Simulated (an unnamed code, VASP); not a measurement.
# One calculation of AlP, two programs

```
Al P
1.0
     0.00000    2.75340    2.75340
     2.75340    0.00000    2.75340
     2.75340    2.75340    0.00000
Al P
1 1
Cartesian
  0.0000 0.0000 0.0000
  1.3767 1.3767 1.3767
```

Alike in both runs: task single point; functional PBE; k mesh 8 × 8 × 8; occupations gaussian, width 0.02 eV; no spin polarisation.

|  | VASP | unnamed code |
| --- | --- | --- |
| version | VASP 6.6.1 | unnamed code |
| potentials or method | VASP PAW PBE potentials, release 64 (Al, P) | scalar-relativistic, plane waves, PAW |
| plane-wave cutoff (eV) | 500 | 420 |
| valence electrons in the cell | 8 | 8 |

```csv
,VASP,unnamed code,unnamed code less VASP
gap on the k mesh at the Fermi level (eV),1.63,1.63,+0.002
least direct gap on the mesh (eV),3.09,3.09,+0.002
pressure (GPa),0.0,0.0,+0.09
```

Cost of the runs:

- unnamed code: 22 s of wall time on 1 thread of an Arm Neoverse V1, started by `dft run input.yaml --threads 1 --pin off --max-ram 2560MiB --backend cpu --events-out ev --progress --plain --runs-dir out`.

Each run was timed once on a shared host, so it is rough. A time includes anything else that the run computed. The unnamed code was a development build. These times show the scale of the cost.
